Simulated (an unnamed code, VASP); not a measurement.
**One calculation of K3Pd, two programs**

```
Pd K
1.0
     5.44501    0.00000    0.00000
     0.00000    5.44501    0.00000
     0.00000    0.00000    5.44501
Pd K
1 3
Direct
  0.00133 0.99404 0.00002
  0.99255 0.49813 0.51154
  0.49815 0.99617 0.49248
  0.49194 0.50042 0.99672
```

Change from the starting cell: atoms moved at random, drawn with an rms of 0.05 Å.

Alike in both runs: task single point; functional PBE; k mesh 5 × 5 × 5; occupations fermi-dirac, width 0.05 eV; no spin polarisation.

|  | VASP | unnamed code |
| --- | --- | --- |
| version | VASP 6.6.1 | unnamed code |
| potentials or method | VASP PAW PBE potentials, release 64 (Pd, K_sv) | unnamed-code PAW |
| plane-wave cutoff (eV) | 520 | 420 |
| valence electrons in the cell | 37 | 45 |

```tsv
	VASP	unnamed code	unnamed code less VASP
gap on the k mesh at the Fermi level (eV)	none	none	-
pressure (GPa)	0.0	0.0	0.00
rms of the force components (eV/Å)	0.021	0.021	-0.0001
```

Atom by atom the forces differ by 0.000 eV/Å (rms over components). A gap of «none» marks a metal or a gap that the smearing closes. VASP's potentials hold 37 valence electrons a cell and the unnamed code's 45, so a difference there can come from the potentials and not from the codes.

Time and hardware:

- unnamed code: 11 s of wall time on 2 threads of an Arm Neoverse V2, started by `dft run input.yaml --threads 2 --pin off --max-ram 5120MiB --backend cpu --events-out ev --progress --plain --runs-dir out`.

Each run was timed once on a host shared with other jobs, which can slow it. A run may also have computed things that aren't shown. The unnamed code was a development build.
